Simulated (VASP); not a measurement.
# BaTiO3 (Amm2) in VASP: single point with r2SCAN

Aim: the single point of BaTiO3 with r2SCAN.

All numbers are computed with VASP 6.6.1; they aren't measurements. Logs are shortened: lines on timing, memory, paths and dates and some standing lists are left out, and cuts for length are marked.

## Step 1: The cell of the first run

It takes space group Amm2 (No. 38, orthorhombic). The conventional cell has a = 3.960 Å, b = 5.642 Å, c = 5.662 Å, α = 90.00°, β = 90.00°, γ = 90.00°. Ba (site symmetry mm2) has 12 O at 2.77 to 2.89 Å and 8 Ti at 3.38 to 3.53 Å within 3.6 Å. Ti (site symmetry mm2) has 6 O at 1.90 to 2.10 Å within 2.5 Å. O (site symmetry mm2) has 2 Ti at 1.99 Å within 2.6 Å. Within 2.5 Å of O (site symmetry m) lie 2 Ti at 1.90 to 2.10 Å.

## Step 2: Single point, r2SCAN

File POSCAR:

```
BaTiO3
1.0
   -7.9204790200      0.0000000000      0.0000000000
    0.0000000000     -2.8211784500      2.8311715300
    0.0000000000      2.8211784500      2.8311715300
Ba Ti O
2 2 6
Direct
    0.0000000000      0.0000000000      0.0000000000
    0.5000000000      0.0000000000      0.0000000000
    0.2500000000      0.5170000000      0.5170000000
    0.7500000000      0.5170000000      0.5170000000
    0.0000000000      0.4890000000      0.4890000000
    0.5000000000      0.4890000000      0.4890000000
    0.2500000000      0.9923300000      0.5045300000
    0.7500000000      0.9923300000      0.5045300000
    0.2500000000      0.5045300000      0.9923300000
    0.7500000000      0.5045300000      0.9923300000
```

File INCAR.step1:

```
SYSTEM = BaTiO3
  PREC = Accurate
  ENCUT = 520
  ISMEAR = -1
  SIGMA = 0.1
  LREAL = .FALSE.
  LASPH = .TRUE.
  NELM = 60
  NBANDS = 51
  GGA = PE
  ALGO = Normal
  EDIFF = 1E-4
  LWAVE = .TRUE.
  LCHARG = .FALSE.
```

File INCAR.step2:

```
SYSTEM = BaTiO3
  PREC = Accurate
  ENCUT = 520
  EDIFF = 1E-7
  ISMEAR = -1
  SIGMA = 0.1
  LREAL = .FALSE.
  LASPH = .TRUE.
  NELM = 60
  ALGO = Normal
  ISIF = 2
  LWAVE = .FALSE.
  LCHARG = .FALSE.
  METAGGA = R2SCAN
  LMIXTAU = .TRUE.
  NBANDS = 51
  ISTART = 1
```

File KPOINTS:

```
regular mesh
0
G
  4 7 7
  0 0 0
```

Potentials or basis: VASP PAW PBE potentials, release 64 (Ba_sv, Ti_sv, O).

On the command line:

```console
cat potpaw_PBE.64/Ba_sv/POTCAR potpaw_PBE.64/Ti_sv/POTCAR potpaw_PBE.64/O/POTCAR > POTCAR
cp INCAR.step1 INCAR
mpirun -np 1 vasp_std > vasp.out
cp INCAR.step2 INCAR
mpirun -np 1 vasp_std > vasp.out
```

OUTCAR:

```text
SYSTEM = BaTiO3
   PREC = Accurate
   ENCUT = 520
   EDIFF = 1E-7
   ISMEAR = -1
   LREAL = .FALSE.
   LASPH = .TRUE.
   NELM = 60
   ISIF = 2
   METAGGA = R2SCAN
   ISTART = 1

 ion  position               nearest neighbor table
   1  0.000  0.000  0.000-   5 2.77   7 2.80   8 2.80   9 2.80  10 2.80   5 2.82   5 2.82   8 2.83
                             9 2.83  10 2.83   7 2.83   5 2.89   3 3.38   4 3.38   3 3.45   4 3.45
   2  0.500  0.000  0.000-   6 2.77   7 2.80   8 2.80   9 2.80  10 2.80   6 2.82   6 2.82   8 2.83
                             9 2.83  10 2.83   7 2.83   6 2.89   3 3.38   4 3.38   3 3.45   4 3.45
   3  0.250  0.517  0.517-   7 1.90   9 1.90   5 1.99   6 1.99   9 2.10   7 2.10   1 3.38   2 3.38
                             1 3.45   1 3.45   2 3.45   2 3.45   1 3.53   2 3.53
   4  0.750  0.517  0.517-   8 1.90  10 1.90   5 1.99   6 1.99  10 2.10   8 2.10   1 3.38   2 3.38
                             1 3.45   1 3.45   2 3.45   2 3.45   1 3.53   2 3.53
   5  0.000  0.489  0.489-   3 1.99   4 1.99   1 2.77   1 2.82   1 2.82   1 2.89
   6  0.500  0.489  0.489-   3 1.99   4 1.99   2 2.77   2 2.82   2 2.82   2 2.89
   7  0.250  0.992  0.505-   3 1.90   3 2.10   2 2.80   1 2.80   1 2.83   2 2.83
   8  0.750  0.992  0.505-   4 1.90   4 2.10   2 2.80   1 2.80   1 2.83   2 2.83
   9  0.250  0.505  0.992-   3 1.90   3 2.10   2 2.80   1 2.80   1 2.83   2 2.83
  10  0.750  0.505  0.992-   4 1.90   4 2.10   2 2.80   1 2.80   1 2.83   2 2.83
[... 8 lines left out ...]
 A1 = (   0.0000000000,  -2.8211784500,  -2.8311715300)
 A2 = (   0.0000000000,  -2.8211784500,   2.8311715300)
 A3 = (  -7.9204790200,   0.0000000000,   0.0000000000)

Analysis of symmetry for initial positions (statically):
=====================================================================
 Subroutine PRICEL returns following result:

  LATTYP: Found a base centered orthorhombic cell.
 ALAT       =     5.6423569000
 B/A-ratio  =     1.0035421652
 C/A-ratio  =     0.7018768185

  Lattice vectors:

 A1 = (   0.0000000000,  -2.8211784500,  -2.8311715300)
 A2 = (   0.0000000000,  -2.8211784500,   2.8311715300)
 A3 = (  -3.9602395100,   0.0000000000,   0.0000000000)

   2 primitive cells build up your supercell.

 Routine SETGRP: Setting up the symmetry group for a
 base centered orthorhombic supercell.

 Subroutine GETGRP returns: Found  4 space group operations
 (whereof  4 operations were pure point group operations)
 out of a pool of  8 trial point group operations.

The static configuration has the point symmetry C_2v.

Analysis of symmetry for dynamics (positions and initial velocities):
=====================================================================
 Subroutine PRICEL returns following result:

  LATTYP: Found a base centered orthorhombic cell.
[... 139 lines left out ...]
   EFERMI =   0.00;   METHOD = LEGACY
   ISMEAR =    -1;   SIGMA  =   0.10  broadening in eV -4-tet -1-fermi 0-gaus
   EFERMI_NEDOS =   21; number of points for ismear=-14 and -15
   IALGO  =     38    algorithm
   IMIX   =      4    mixing-type and parameters
     AMIX     =   0.40;   BMIX     =  1.00
     AMIX_MAG =   1.60;   BMIX_MAG =  1.00
  volume/ion in A,a.u.               =      12.65        85.38
  Fermi-wavevector in a.u.,A,eV,Ry     =   1.405116  2.655284 26.862666  1.974350
  Thomas-Fermi vector in A             =   2.527609
   LORBIT       =      0    0 simple, 1 ext, 2 COOP (PROOUT), +10 PAW based schemes
   METAGGA = R2SCAN    functional components
   LHFCALC =     F    Hartree Fock is set to
   AEXX    =    0.0000 exact exchange contribution
   IVDW    =     0    specifies the selected vdW correction
   LEPSILON=     F    determine dielectric tensor
   LRPA    =     F    only Hartree local field effects (RPA)
 non-spin polarized calculation
  energy-cutoff  :      520.00
  volume of cell :      126.53
 maximum number of plane-waves:      3437
 NGX is ok and might be reduce to    60

 number of electron      79.9999995 magnetization

 Free energy of the ion-electron system (eV)
  ---------------------------------------------------
  ext. energy  EPLUGINS =         0.00000000
  ---------------------------------------------------
  free energy    TOTEN  =      -148.43440872 eV

  energy without entropy =     -148.43440547  energy(sigma->0) =     -148.43440709

 E-fermi :   4.8720     XC(G=0): -11.9893

 val. band max:        3.5956481254   @ k =   0.0000   0.4286   0.4286
 cond. band min:       5.9726841346   @ k =   0.0000   0.0000   0.0000
 fundamental gap:      2.3770360092
 Fermi energy:         4.8719971849

 k-point     1 :       0.0000    0.0000    0.0000
  band No.  band energies     occupation
      1     -55.0576      2.00000
      2     -55.0562      2.00000
      3     -30.2911      2.00000
      4     -30.2497      2.00000
      5     -30.2479      2.00000
      6     -30.2474      2.00000
[... 1285 lines left out ...]
     50      10.9713      0.00000
     51      11.9996      0.00000

 [... further k-points ...]

------------------------ aborting loop because EDIFF is reached ----------------------------------------

  FORCE on cell =-STRESS in cart. coord.  units (eV):
  Direction    XX          YY          ZZ          XY          YZ          ZX
  --------------------------------------------------------------------------------------
  -------------------------------------------------------------------------------------
  Total        3.6783311      3.8857878      3.3814839      0.0000000      0.0000000      0.0000000
  in kB       46.5782558     49.2052544     42.8193152      0.0000000      0.0000000      0.0000000
  external PRESSURE =      46.2009418 kB  Pullay stress =       0.0000000 kB

 VOLUME and BASIS-vectors are now :
 -----------------------------------------------------------------------------
  energy-cutoff  :      520.00
  volume of cell :      126.53
      direct lattice vectors                 reciprocal lattice vectors
    -7.920479020  0.000000000  0.000000000    -0.126254990  0.000000000  0.000000000
     0.000000000 -2.821178450  2.831171530     0.000000000 -0.177230902  0.176605336
     0.000000000  2.821178450  2.831171530     0.000000000  0.177230902  0.176605336

 POSITION                                       TOTAL-FORCE (eV/Angst)
 -----------------------------------------------------------------------------------
      0.00000      0.00000      0.00000         0.000000      0.000000      0.279636
     -3.96024      0.00000      0.00000         0.000000      0.000000      0.279636
     -1.98012      0.00000      2.92743         0.000000      0.000000     -0.111780
     -5.94036      0.00000      2.92743         0.000000      0.000000     -0.111780
      0.00000      0.00000      2.76889         0.000000      0.000000      0.249068
     -3.96024      0.00000      2.76889        -0.000000      0.000000      0.249068
     -1.98012     -1.37617      4.23787         0.000000     -0.029369     -0.208462
     -5.94036     -1.37617      4.23787         0.000000     -0.029369     -0.208462
     -1.98012      1.37617      4.23787         0.000000      0.029369     -0.208462
     -5.94036      1.37617      4.23787         0.000000      0.029369     -0.208462
 -----------------------------------------------------------------------------------
    total drift:                               -0.000000      0.000000     -0.019920

  FREE ENERGIE OF THE ION-ELECTRON SYSTEM (eV)
  ---------------------------------------------------
  free  energy   TOTEN  =      -148.4344087166 eV

  energy  without entropy=     -148.4344054670  energy(sigma->0) =     -148.43440709
```

Run time: 11 min. Hardware: 1 thread of Intel Xeon Platinum 8488C (Sapphire Rapids), shared host; peak memory 0.42 GiB.

What came out:

```
Free energy            : -148.4344 eV
Pressure               : 4.6 GPa
Largest force          : 0.280 eV/Å
Band gap on the k mesh : 2.38 eV
```

Forces in eV/Å, atoms in the order of the input:
```
Ba   0.000  0.000  0.280
Ba   0.000  0.000  0.280
Ti   0.000  0.000 -0.112
Ti   0.000  0.000 -0.112
O    0.000  0.000  0.249
O    0.000  0.000  0.249
O    0.000 -0.029 -0.208
O    0.000 -0.029 -0.208
O    0.000  0.029 -0.208
O    0.000  0.029 -0.208
```

Stress tensor (GPa, compression positive):
```
4.66 0.00 0.00
0.00 4.92 0.00
0.00 0.00 4.28
```

Caveat: the cell stands under pressure; the PAW data sets were made with another functional, which shifts forces and pressure a little; spin-orbit coupling is left out, which moves the levels of the heavy elements. r2SCAN opens gaps a little over a GGA but as a rule still falls short of measured ones.
